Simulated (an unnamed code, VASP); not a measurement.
## Cu: VASP beside the unnamed code

The input POSCAR:

```
Cu
1.0
    2.5340966698      0.0000000000      0.0000000000
   -1.2670483349      2.1507002499      0.0000000000
    0.0000000000      0.0000000000      4.1125710000
Cu
2
Direct
    0.3333333333      0.6666666667      0.2500000000
    0.6666666667      0.3333333333      0.7500000000
```

File INCAR.step1:

```
SYSTEM = Cu
  PREC = Accurate
  ENCUT = 520
  ISMEAR = 0
  SIGMA = 0.15
  LREAL = .False.
  LASPH = .True.
  NELM = 100
  NBANDS = 18
  GGA = PE
  ALGO = Normal
  EDIFF = 1E-4
  LWAVE = .True.
  LCHARG = .False.
```

File INCAR.step2:

```
SYSTEM = Cu
  PREC = Accurate
  ENCUT = 520
  EDIFF = 1E-6
  ISMEAR = 0
  SIGMA = 0.15
  LREAL = .False.
  LASPH = .True.
  NELM = 100
  ALGO = Normal
  ISIF = 2
  LWAVE = .False.
  LCHARG = .False.
  METAGGA = R2SCAN
  LMIXTAU = .True.
  NBANDS = 18
  ISTART = 1
```

Contents of KPOINTS:

```
regular mesh
0
Gamma
  24 24 12
  0 0 0
```

Input for the unnamed code:

```yaml
crystal:
  lattice:
    - [2.5340966698, 0.0, 0.0]
    - [-1.2670483349, 2.1507002499, 0.0]
    - [0.0, 0.0, 4.112571]
  atoms:
    - { symbol: Cu, position: [0.3333333333, 0.6666666667, 0.25] }
    - { symbol: Cu, position: [0.6666666667, 0.3333333333, 0.75] }
basis:
  ecutwfc: 500
kpoints:
  mp_grid: { grid: [24, 24, 12] }
hamiltonian:
  xc: r2scan
scf:
  occupations: { method: gaussian, width: 0.15 }
output:
  forces: true
  stress: true
  eigenvalues: true
```

Change from the starting cell: strain -0.0200 x Voigt [0, 1, 0, 0, 0, 0], atoms carried along.

Alike in both runs: task single point; functional r2SCAN; k mesh 24 × 24 × 12; occupations gaussian, width 0.15 eV; no spin polarisation.

|  | VASP | unnamed code |
| --- | --- | --- |
| version | VASP 6.6.1 | unnamed code |
| potentials or method | VASP PAW PBE potentials, release 64 (Cu) | scalar-relativistic, plane waves, PAW |
| plane-wave cutoff (eV) | 520 | 500 |
| valence electrons in the cell | 22 | 38 |

```csv
,VASP,unnamed code,unnamed code less VASP
gap on the k mesh at the Fermi level (eV),none,none,-
pressure (GPa),4.5,3.7,-0.78
"traceless stress, the component that is largest in VASP (GPa)",1.52,1.51,-0.008
rms of the force components (eV/Å),0.022,0.023,+0.0019
```

VASP's potentials were made for PBE, not for r2SCAN. Atom by atom the forces differ by 0.002 eV/Å (rms over components). A gap of «none» marks a metal or a gap that the smearing closes. VASP's potentials hold 22 valence electrons a cell and the unnamed code's 38, so a difference there can come from the potentials and not from the codes.

Time and hardware:

|  | VASP | unnamed code |
| --- | --- | --- |
| wall time | not given | 80 s |
| run on | 1 core | 1 thread |
| processor | AMD EPYC 7R13 | Intel Xeon Platinum 8259CL (Skylake/Cascade Lake) |
| launch command | `mpirun -np 1 vasp_std > vasp.out` | `dft run input.yaml --threads 1 --pin off --max-ram 2560MiB --backend cpu --events-out ev --progress --plain --runs-dir out` |

Each time is that of a single run on a shared host, so it is rough. A time includes anything else that the run computed. The unnamed code was a development build.
